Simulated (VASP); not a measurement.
A run of VASP 6.6.1:

File INCAR:

```
SYSTEM = Sn8O15
ALGO     = Normal         ! electronic algorithm
EDIFF    = 1E-6           ! SCF threshold, eV
ENCUT    = 520            ! plane-wave cutoff, eV
GGA      = PE             ! functional
GGA_COMPAT= .False.      
ISIF     = 2              ! what is computed and relaxed
ISMEAR   = -1             ! smearing method
LASPH    = .True.         ! aspherical terms in the spheres
LCHARG   = .False.        ! write CHGCAR
LREAL    = .False.        ! projectors in reciprocal space
LWAVE    = .False.        ! write WAVECAR
NBANDS   = 118            ! bands
NELECT   = 200.0        
NELM     = 120            ! most SCF steps
PREC     = Accurate       ! precision mode
SIGMA    = 0.01           ! smearing width, eV
```

File KPOINTS:

```
Automatic mesh
0
Gamma
  1 1 1
  0.25 0.25 0.25
```

POSCAR

```
Sn8O15
1.0
    4.8274600300      4.8274600300      0.0000000000
   -4.8274600300      4.8274600300      0.0000000000
    0.0000000000      0.0000000000      6.4759066800
Sn O
8 15
Direct
   -0.0175278263      0.4994388465      0.2319652720
    0.5006045532     -0.0010980791      0.2523633652
    0.0057932162     -0.0004610980      0.0004911333
    0.4831139544      0.4989189301      0.0006251907
   -0.0190594814      0.4999354217      0.7686745326
    0.5015416287     -0.0005209813      0.7492173355
    0.0031142876     -0.0009954333      0.5008957127
    0.5326958152      0.4997975899      0.5009056521
    0.0125763060      0.7995581799      0.2529276151
    0.4933248662      0.3104229270      0.2580408043
    0.0040108767      0.1991172487      0.2535644035
    0.4835708350      0.6876909225      0.2580357796
    0.3106900457      0.0033040886      0.0004015907
    0.7868570974      0.5040486643      0.0009900343
    0.1829525761      0.4953076821     -0.0003217691
    0.6978282631     -0.0041341872      0.0014329685
    0.0115091864      0.8000308280      0.7481457899
    0.4951734264      0.3102235566      0.7442570032
    0.0038500786      0.1991832522      0.7482725794
    0.4889174914      0.6882406019      0.7437626894
    0.3075042452      0.0044517348      0.5010156252
    0.8348184945      0.5029260495      0.4999419041
    0.6972309645     -0.0057718696      0.5002971694
```

Potentials or basis: VASP PAW PBE potentials, release 64 (Sn_d, O).

Launch:

```bash
$ cat potpaw_PBE.64/Sn_d/POTCAR potpaw_PBE.64/O/POTCAR > POTCAR
$ mpirun -np 1 vasp_std > vasp.out
```

Hardware: 1 thread of Intel(R) Xeon(R) Platinum 8175M CPU @ 2.50GHz (Skylake/Cascade Lake), on a shared host.

Problem. Estimate the wall time of this run.

Solution. Run time: 7.2 min on 1 thread of Intel(R) Xeon(R) Platinum 8175M CPU @ 2.50GHz (Skylake/Cascade Lake) (shared host), peak memory 0.38 GiB. Counts: scf iterations 16, k points 4.
